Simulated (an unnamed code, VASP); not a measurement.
**W: VASP beside the unnamed code**

Contents of INCAR:

```
SYSTEM = W
PREC = Accurate
ENCUT = 520
EDIFF = 1E-7
ISMEAR = 0
SIGMA = 0.15
LREAL = .False.
LASPH = .True.
NELM = 80
ALGO = Fast
ISIF = 2
LWAVE = .False.
LCHARG = .True.
LELF = .True.
LVHAR = .True.
NBANDS = 13
```

Contents of KPOINTS:

```
Automatic mesh
0
Gamma
  20 20 20
  0 0 0
```

POSCAR

```
W
1.0
   -0.2234788632      1.9864787842      2.1354646930
    1.7629999210      0.0000000000      1.9119858298
    1.9864787842      1.9864787842     -0.2234788632
W
1
Direct
    0.0000000000      0.0000000000      0.0000000000
```

Input for the unnamed code:

```yaml
crystal:
  lattice:
    - [-0.2234788632, 1.9864787842, 2.135464693]
    - [1.762999921, 0.0, 1.9119858298]
    - [1.9864787842, 1.9864787842, -0.2234788632]
  atoms:
    - { symbol: W, position: [0.0, 0.0, 0.0] }
basis:
  ecutwfc: 420
kpoints:
  mp_grid: { grid: [20, 20, 20] }
hamiltonian:
  xc: lda
  pseudopotentials: { kind: paw, paw: { folder: soft_1 } }
scf:
  occupations: { method: gaussian, width: 0.15 }
output:
  forces: true
  stress: true
  eigenvalues: true
```

Change from the starting cell: engineering shear strain xz -0.2250, normal strain along z +0.0750.

Alike in both runs: task single point; functional LDA; k mesh 20 × 20 × 20; occupations gaussian, width 0.15 eV; no spin polarisation.

```csv
,VASP,unnamed code
version,VASP 6.6.1,unnamed code
potentials or method,"VASP PAW LDA potentials, release 64 (W_sv)","scalar-relativistic, plane waves, PAW"
plane-wave cutoff (eV),520,420
valence electrons in the cell,14,14
```

|  | VASP | unnamed code | unnamed code less VASP |
| --- | --- | --- | --- |
| gap on the k mesh at the Fermi level (eV) | none | none | - |
| pressure (GPa) | -9.1 | -10.6 | -1.50 |
| traceless stress, the component that is largest in VASP (GPa) | 13.38 | 12.92 | -0.459 |

The unnamed code warns that its potentials were made for another functional, while VASP's fit it. LDA's correlation is that of Perdew and Zunger in VASP and of Perdew and Wang (1992) in the unnamed code. A gap of «none» marks a metal or a gap that the smearing closes.

Neither program's run includes spin-orbit coupling.

Run times:

- unnamed code: 7.2 s of wall time on 1 thread of an AMD EPYC 9R45 (Zen 5), started by `dft run input.yaml --threads 1 --pin off --max-ram 2048MiB --backend cpu --events-out ev --progress --plain --runs-dir out`.

Each time is that of a single run on a shared host, so it is rough. A time includes anything else that the run computed. The unnamed code was a development build. These times show the scale of the cost.
